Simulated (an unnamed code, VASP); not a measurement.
One calculation of Zn, two programs

```
Zn
1.0
     2.63639    0.00000    0.00000
    -1.31819    2.28318    0.00000
     0.00000    0.00000    4.65720
Zn
2
Direct
  0.33333 0.66667 0.25000
  0.66667 0.33333 0.75000
```

Alike in both runs: functional PBEsol; k mesh 17 × 17 × 8; occupations fermi-dirac, width 0.05 eV; no spin polarisation.

The unnamed code relaxed the structure, and its values are those at the end. VASP's run is a single point on that final structure, the one shown.

|  | VASP | unnamed code |
| --- | --- | --- |
| version | VASP 6.6.1 | unnamed code |
| potentials or method | VASP PAW PBE potentials, release 64 (Zn) | plane-wave PAW DFT |
| plane-wave cutoff (eV) | 500 | 420 |
| valence electrons in the cell | 24 | 24 |

|  | VASP | unnamed code | unnamed code less VASP |
| --- | --- | --- | --- |
| pressure (GPa) | 0.5 | 0.0 | -0.49 |

VASP's potentials were made for PBE, not for PBEsol, and the unnamed code warns of the same on its side. With one functional, cell and mesh, what is left measures potentials, basis and numerics.

Time and hardware:

|  | unnamed code | VASP |
| --- | --- | --- |
| wall time | 9.8 s | not given |
| run on | 2 threads | 1 core |
| processor | AMD EPYC 7R13 (Zen 3) | AMD EPYC 7R13 |
| launch command | `dft run input.yaml --threads 2 --pin off --max-ram 30146MiB --backend cpu --events-out ev --progress --plain --runs-dir out` | `mpirun -np 1 vasp_std > vasp.out` |

Each run was timed once on a shared host, so it is rough. The unnamed code's time covers its whole relaxation, of 8 steps. The unnamed code was a development build.
